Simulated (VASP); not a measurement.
Wanted: the native input for a VASP 6.6.1 run.

- Task: relaxation of cell and atoms
- Functional: PBE
- Potentials or basis: VASP PAW PBE potentials, release 64 (Sn_d, O)
- Cutoff: 600 eV
- k mesh: 8 × 8 × 8
- Occupations: gaussian, width 0.02 eV
- Spin: no spin polarisation
- Dipole correction: no
- Further INCAR settings: ALGO = Normal; EDIFF = 1e-06; IBRION = 2; EDIFFG = -0.005; NSW = 100; ISIF = 3

The structure of SnO2 lies in POSCAR:

```
SnO2
1.0
    5.1752560000      0.0000000000      0.0000000000
    0.0000000000      5.1752560000      0.0000000000
    0.0000000000      0.0000000000      5.1752560000
Sn O
4 8
Direct
    0.0000000000      0.5000000000      0.5000000000
    0.5000000000      0.5000000000      0.0000000000
    0.5000000000      0.0000000000      0.5000000000
    0.0000000000      0.0000000000      0.0000000000
    0.3389020000      0.1610980000      0.8389020000
    0.1610980000      0.8389020000      0.3389020000
    0.8389020000      0.3389020000      0.1610980000
    0.6610980000      0.6610980000      0.6610980000
    0.3389020000      0.3389020000      0.3389020000
    0.1610980000      0.6610980000      0.8389020000
    0.8389020000      0.1610980000      0.6610980000
    0.6610980000      0.8389020000      0.1610980000
```

The input as run:

INCAR

```
ALGO = Normal ; EDIFF = 1E-6
EDIFFG = -0.005 ; ENCUT = 600
GGA = PE ; IBRION = 2
ISIF = 3 ; ISMEAR = 0
KPAR = 4 ; LASPH = T
LCHARG = F ; LREAL = F
LWAVE = F ; NELM = 60
NSW = 100 ; PREC = Accurate
SIGMA = 0.02
```

KPOINTS

```
k-points
0
Gamma
  8 8 8
```

Potentials or basis: VASP PAW PBE potentials, release 64 (Sn_d, O).

Command:

```bash
$ cat potpaw_PBE.64/Sn_d/POTCAR potpaw_PBE.64/O/POTCAR > POTCAR
$ mpirun -np 4 vasp_std > vasp.out
```

Results of the run:

| Quantity | Value |
| --- | --- |
| Relaxed volume | 11.54 Å³/atom |
| Relaxed cell | a = 5.173 Å, b = 5.173 Å, c = 5.173 Å, α = 90.00°, β = 90.00°, γ = 90.00° |
| Space group after relaxing (to 0.1 Å) | Pa-3 (No. 205) |
| Energy gained by relaxing | 0.0 meV/atom |
| Ionic steps | 5 |
| Pressure after relaxing | 0.0 GPa |
| Largest force after relaxing | 0.004 eV/Å |
| Band gap on the k mesh | 0.56 eV (least direct gap 0.63 eV) |

Caveat: semilocal functionals underestimate gaps, and a narrow one can read as zero; spin-orbit coupling is left out, which moves the levels of the heavy elements.

Run time: 7.3 min on 4 MPI ranks on Oxide Virtual Turin-like Processor (shared host), peak memory 0.48 GiB a rank.
